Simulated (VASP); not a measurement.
A run of VASP 6.6.1 is set up as follows.

File INCAR:

```
PREC = Accurate
ENCUT = 600
EDIFF = 1E-6
ISMEAR = 0
SIGMA = 0.15
LREAL = False
LASPH = True
NELM = 120
ALGO = Normal
ISIF = 2
LWAVE = False
LCHARG = False
GGA = PE
NBANDS = 34
GGA_COMPAT = False
```

Contents of KPOINTS:

```
Automatic mesh
0
Gamma
  2 2 4
```

Contents of POSCAR:

```
Hf2TaN4
1.0
    5.3417657754      0.0000000000      0.0000000000
    0.0000000000      5.3417657754      0.0000000000
    0.0000000000      0.0000000000      3.0414853006
Hf Ta N
2 1 4
Direct
    0.0000000000      0.5000000000      0.5000000000
    0.5000000000      0.0000000000      0.5000000000
    0.0000000000      0.0000000000      0.0000000000
    0.2630409679      0.2630409679      0.0000000000
    0.7369590321      0.2630409679      0.0000000000
    0.7369590321      0.7369590321      0.0000000000
    0.2630409679      0.7369590321      0.0000000000
```

Potentials or basis: VASP PAW PBE potentials, release 64 (Hf_pv, Ta_pv, N).

The run is started by

```sh
$ cat potpaw_PBE.64/Hf_pv/POTCAR potpaw_PBE.64/Ta_pv/POTCAR potpaw_PBE.64/N/POTCAR > POTCAR
$ mpirun -np 1 vasp_std > vasp.out
```

Question: Predict the band gap on the k mesh.

Answer: Zero (an odd number of electrons rules out a gap without spin polarisation).

Question: What does it give for the pressure?

Answer: -1.6 GPa.

Question: What does it give for the largest force?

Answer: 0.054 eV/Å.

Forces in eV/Å, atoms in the order of the input:
```
Hf   0.000  0.000  0.000
Hf   0.000  0.000  0.000
Ta   0.000  0.000  0.000
N    0.038  0.038  0.000
N   -0.038  0.038  0.000
N   -0.038 -0.038  0.000
N    0.038 -0.038  0.000
```

Caveat: the k points lie up to 0.59 Å⁻¹ apart, too coarse for converged energies and pressures of a metal; spin-orbit coupling is left out, which moves the levels of the heavy elements; an odd number of electrons without spin polarisation forces a metal; a magnetic or distorted state may lie lower.

The PBE single point behind this (7 atoms in its input) took 39 s of wall time on one MPI rank of Intel Xeon 8481C. The host was shared, so the time is rough.
